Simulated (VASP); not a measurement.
**MgZr2O3: single point with PBE**

Crystal: MgZr2O3.

```xyz
6
Lattice="2.4740 -2.4756 0.0000 2.4740 2.4756 0.0000 0.0000 0.0000 9.0476" Properties=species:S:1:pos:R:3 pbc="T T T"
Mg    0.0000    0.0000    0.0000
Zr    2.4740    0.0000    0.0000
Zr    0.0000    0.0000    4.5238
O     2.4740    0.0000    1.9421
O     2.4740    0.0000    7.1054
O     2.4740    0.0000    4.5238
```

The cell was generated, and may not be a known phase.

```
Program                : VASP 6.6.1
Task                   : single point
Functional             : PBE
Potentials or basis    : VASP PAW PBE potentials, release 64 (Mg, Zr_sv, O)
Cutoff                 : 600 eV
k mesh                 : 4 × 4 × 2
Occupations            : gaussian, width 0.15 eV
Spin                   : no spin polarisation
Dipole correction      : no
Further INCAR settings : ALGO = Normal; EDIFF = 1e-06; NBANDS = 31
```

```
Pressure               : 0.5 GPa
Largest force          : 0.095 eV/Å
Band gap on the k mesh : zero (bands 22 and 23 overlap by 1.66 eV)
```

Forces on the atoms (eV/Å):
```
Mg   0.000  0.000  0.000
Zr   0.000  0.000  0.000
Zr   0.000  0.000  0.000
O    0.000  0.000  0.095
O    0.000  0.000 -0.095
O    0.000  0.000  0.000
```

Stress tensor (GPa, compression positive):
```
0.35 0.00 0.00
0.00 0.29 0.00
0.00 0.00 0.72
```

Levels at points of the mesh, in eV from the Fermi level:
```
           k point  band 19  band 20  band 21  band 22  band 23  band 24  band 25  band 26
(0.00, 0.00, 0.00)    -1.70    -1.42    -1.15    -1.15    -0.21     0.08     0.86     0.86
(0.50, 0.00, 0.00)    -1.82    -1.02    -0.14     0.38     0.56     0.84     0.96     1.00
(0.50, 0.50, 0.00)    -2.12    -2.12    -0.34    -0.34    -0.05     0.49     1.65     2.43
(0.00, 0.00, 0.50)    -1.70    -1.42    -1.38    -1.23    -1.22     0.12     0.90     0.90
(0.50, 0.00, 0.50)    -1.81    -1.04    -0.78     0.43     0.55     0.71     0.84     1.01
(0.50, 0.50, 0.50)    -2.35    -1.70    -0.63    -0.18    -0.18     0.42     1.67     2.43
```

It took 2.5 min on 1 thread of Intel Xeon 8259CL (shared host), peak memory 0.25 GiB.

Caveat: the k points lie up to 0.45 Å⁻¹ apart, too coarse for converged energies and pressures of a metal.
